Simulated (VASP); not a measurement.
# SrMg (P4/mmm) in VASP: further runs, part 2 of 2

VASP 6.6.1.

## 3. Electric field gradients, LDA (zz strain of +1 %)

INCAR reads:

```
PREC     = Accurate       # precision mode
ENCUT    = 520            # plane-wave cutoff, eV
EDIFF    = 1E-8           # SCF threshold, eV
ISMEAR   = -1             # smearing method
SIGMA    = 0.05           # smearing width, eV
LREAL    = F              # projectors in reciprocal space
LASPH    = T              # aspherical terms in the spheres
NELM     = 120            # most SCF steps
ALGO     = Normal         # electronic algorithm
ISIF     = 2              # what is computed and relaxed
LWAVE    = F              # write WAVECAR
LCHARG   = F              # write CHGCAR
GGA      = CA             # functional
LEFG     = T            
NBANDS   = 13             # bands
GGA_COMPAT= F
```

KPOINTS reads:

```
Automatic mesh
0
Gamma
  9 9 9
```

POSCAR reads:

```
SrMg
1.0
    3.9000000000      0.0000000000      0.0000000000
    0.0000000000      3.9000000000      0.0000000000
    0.0000000000      0.0000000000      3.9390000000
Sr Mg
1 1
Direct
    0.5000000000      0.5000000000      0.5000000000
    0.0000000000      0.0000000000      0.0000000000
```

Potentials or basis: VASP PAW LDA potentials, release 64 (Sr_sv, Mg).

Run with:

```sh
$ cat potpaw_LDA.64/Sr_sv/POTCAR potpaw_LDA.64/Mg/POTCAR > POTCAR
$ mpirun -np 1 vasp_std > vasp.out
```

OUTCAR:

```text
PREC = Accurate
   ENCUT = 520
   EDIFF = 1E-8
   ISMEAR = -1
   LREAL = F
   LASPH = T
   NELM = 120
   ISIF = 2
   GGA = CA

 ion  position               nearest neighbor table
   1  0.500  0.500  0.500-   2 3.39   2 3.39   2 3.39   2 3.39   2 3.39   2 3.39   2 3.39   2 3.39

   2  0.000  0.000  0.000-   1 3.39   1 3.39   1 3.39   1 3.39   1 3.39   1 3.39   1 3.39   1 3.39

  LATTYP: Found a simple tetragonal cell.
 ALAT       =     3.9000000000
 C/A-ratio  =     1.0100000000

  Lattice vectors:

 A1 = (   3.9000000000,   0.0000000000,   0.0000000000)
 A2 = (   0.0000000000,   3.9000000000,   0.0000000000)
 A3 = (   0.0000000000,   0.0000000000,   3.9390000000)

Analysis of symmetry for initial positions (statically):
=====================================================================
 Subroutine PRICEL returns:
 Original cell was already a primitive cell.

 Routine SETGRP: Setting up the symmetry group for a
 simple tetragonal supercell.

 Subroutine GETGRP returns: Found 16 space group operations
 (whereof 16 operations were pure point group operations)
 out of a pool of 16 trial point group operations.

The static configuration has the point symmetry D_4h.

Analysis of symmetry for dynamics (positions and initial velocities):
=====================================================================
 Subroutine PRICEL returns:
 Original cell was already a primitive cell.

 Routine SETGRP: Setting up the symmetry group for a
 simple tetragonal supercell.

 Subroutine GETGRP returns: Found 16 space group operations
 (whereof 16 operations were pure point group operations)
 out of a pool of 16 trial point group operations.

The dynamic configuration has the point symmetry D_4h.

 Subroutine INISYM returns: Found 16 space group operations
 (whereof 16 operations are pure point group operations),
 and found     1 'primitive' translations

----------------------------------------------------------------------------------------

                                     Primitive cell

  volume of cell :      59.9122

  direct lattice vectors                    reciprocal lattice vectors
     3.900000000  0.000000000  0.000000000     0.256410256  0.000000000  0.000000000
     0.000000000  3.900000000  0.000000000     0.000000000  0.256410256  0.000000000
     0.000000000  0.000000000  3.939000000     0.000000000  0.000000000  0.253871541

  length of vectors
     3.900000000  3.900000000  3.939000000     0.256410256  0.256410256  0.253871541

  position of ions in fractional coordinates (direct lattice)
     0.500000000  0.500000000  0.500000000
     0.000000000  0.000000000  0.000000000

  ion indices of the primitive-cell ions
   primitive index   ion index
                 1           1
                 2           2

----------------------------------------------------------------------------------------

 KPOINTS: Automatic mesh

Automatic generation of k-mesh.
 Grid dimensions read from file:
 generate k-points for:    9    9    9

[... 81 lines left out ...]
   IMIX   =      4    mixing-type and parameters
     AMIX     =   0.40;   BMIX     =  1.00
     AMIX_MAG =   1.60;   BMIX_MAG =  1.00
  volume/ion in A,a.u.               =      29.96       202.15
  Fermi-wavevector in a.u.,A,eV,Ry     =   0.957849  1.810071 12.482990  0.917474
  Thomas-Fermi vector in A             =   2.086903
   LORBIT       =      0    0 simple, 1 ext, 2 COOP (PROOUT), +10 PAW based schemes
   GGA     = CA    functional components
   LHFCALC =     F    Hartree Fock is set to
   AEXX    =    0.0000 exact exchange contribution
   IVDW    =     0    specifies the selected vdW correction
   LEPSILON=     F    determine dielectric tensor
   LRPA    =     F    only Hartree local field effects (RPA)
 non-spin polarized calculation
  energy-cutoff  :      520.00
  volume of cell :       59.91
 maximum number of plane-waves:      1630
 NGX is ok and might be reduce to    30

 number of electron      12.0000000 magnetization

 Free energy of the ion-electron system (eV)
  ---------------------------------------------------
  ext. energy  EPLUGINS =         0.00000000
  ---------------------------------------------------
  free energy    TOTEN  =        -3.86016674 eV

  energy without entropy =       -3.84824834  energy(sigma->0) =       -3.85420754

 E-fermi :   2.5729     XC(G=0):  -8.8205

 val. band max:        2.5393685923   @ k =   0.0000   0.0000   0.2222
 cond. band min:       2.5830047539   @ k =   0.4444   0.2222   0.3333
 fundamental gap:      0.0436361616
 Fermi energy:         2.5728697556

 k-point     1 :       0.0000    0.0000    0.0000
  band No.  band energies     occupation
      1     -32.8541      2.00000
      2     -14.9110      2.00000
      3     -14.9022      2.00000
      4     -14.9022      2.00000
      5      -2.6705      2.00000
      6       3.1707      0.00001
      7       3.1968      0.00001
      8       6.8628      0.00000
      9       7.0350      0.00000
     10       7.0350      0.00000
     11       7.5743      0.00000
     12       7.5743      0.00000
     13       7.6472      0.00000
[... 354 lines left out ...]
  band No.  band energies     occupation
      1     -32.8331      2.00000
      2     -15.1874      2.00000
      3     -14.9120      2.00000
      4     -14.9058      2.00000
      5      -0.2950      2.00000
      6       0.7986      2.00000
      7       4.0241      0.00000
      8       4.4608      0.00000
      9       5.0331      0.00000
     10       6.9256      0.00000
     11       8.8391      0.00000
     12       9.0631      0.00000
     13      10.0318      0.00000

 [... further k-points ...]

------------------------ aborting loop because EDIFF is reached ----------------------------------------

  FORCE on cell =-STRESS in cart. coord.  units (eV):
  Direction    XX          YY          ZZ          XY          YZ          ZX
  --------------------------------------------------------------------------------------
  -------------------------------------------------------------------------------------
  Total        1.1169767      1.1169767      1.0596761      0.0000000      0.0000000      0.0000000
  in kB       29.8702949     29.8702949     28.3379552      0.0000000      0.0000000      0.0000000
  external PRESSURE =      29.3595150 kB  Pullay stress =       0.0000000 kB

 VOLUME and BASIS-vectors are now :
 -----------------------------------------------------------------------------
  energy-cutoff  :      520.00
  volume of cell :       59.91
      direct lattice vectors                 reciprocal lattice vectors
     3.900000000  0.000000000  0.000000000     0.256410256  0.000000000  0.000000000
     0.000000000  3.900000000  0.000000000     0.000000000  0.256410256  0.000000000
     0.000000000  0.000000000  3.939000000     0.000000000  0.000000000  0.253871541

 POSITION                                       TOTAL-FORCE (eV/Angst)
 -----------------------------------------------------------------------------------
      1.95000      1.95000      1.96950         0.000000      0.000000      0.000000
      0.00000      0.00000      0.00000         0.000000      0.000000      0.000000
 -----------------------------------------------------------------------------------
    total drift:                                0.000000      0.000000      0.000000

  FREE ENERGIE OF THE ION-ELECTRON SYSTEM (eV)
  ---------------------------------------------------
  free  energy   TOTEN  =        -3.8601667416 eV

  energy  without entropy=       -3.8482483429  energy(sigma->0) =       -3.85420754

 Electric field gradients (V/A^2)
---------------------------------------------------------------------
 ion       V_xx      V_yy      V_zz      V_xy      V_xz      V_yz
---------------------------------------------------------------------
   1       1.156     1.156    -2.313     0.000     0.000     0.000
   2       0.003     0.003    -0.007    -0.000    -0.000     0.000
---------------------------------------------------------------------

 Electric field gradients after diagonalization (V/A^2)
 (convention: |V_zz| > |V_xx| > |V_yy|)
----------------------------------------------------------------------
 ion       V_xx      V_yy      V_zz     asymmetry (V_yy - V_xx)/ V_zz
----------------------------------------------------------------------
   1       1.156     1.156    -2.313       0.000
   2       0.003     0.003    -0.007       0.000
----------------------------------------------------------------------

           NMR quadrupolar parameters

 Cq : quadrupolar parameter    Cq=e*Q*V_zz/h
 eta: asymmetry parameters     (V_yy - V_xx)/ V_zz
 Q  : nuclear electric quadrupole moment in mb (millibarn)
----------------------------------------------------------------------
 ion       Cq(MHz)       eta       Q (mb)
----------------------------------------------------------------------
   1      -0.006       0.000       1.000
   2      -0.000       0.000       1.000
----------------------------------------------------------------------
```

Wall time 35 s (1 thread of Intel Xeon 8481C, shared host); peak memory 0.2 GiB.

Results:

| Item | Value |
| --- | --- |
| Free energy | -3.8602 eV |
| Pressure | 2.9 GPa |
| Band gap on the k mesh | zero (bands 6 and 7 overlap by 1.34 eV) |
| Largest electric field gradient by atom | Sr -2.3; Mg -0.0 V/Å² |

Levels at points of the mesh, in eV from the Fermi level:
```csv
k point,band 4,band 5,band 6,band 7,band 8,band 9
"(0.00, 0.00, 0.00)",-17.48,-5.24,0.60,0.62,4.29,4.46
```

Electric field gradients, principal values (V/Å²):
| atom | least | middle | greatest (by size) |
| --- | --- | --- | --- |
| 1 Sr | 1.156 | 1.156 | -2.313 |
| 2 Mg | 0.003 | 0.003 | -0.007 |

Caveat: the cell differs from its parent crystal (zz strain of +1 %); without QUAD_EFG the Cq values of the log hold for a quadrupole moment of 1 mb, not for the nuclei.

The gap in the log of VASP goes by the Fermi energy; the results here count the filled bands.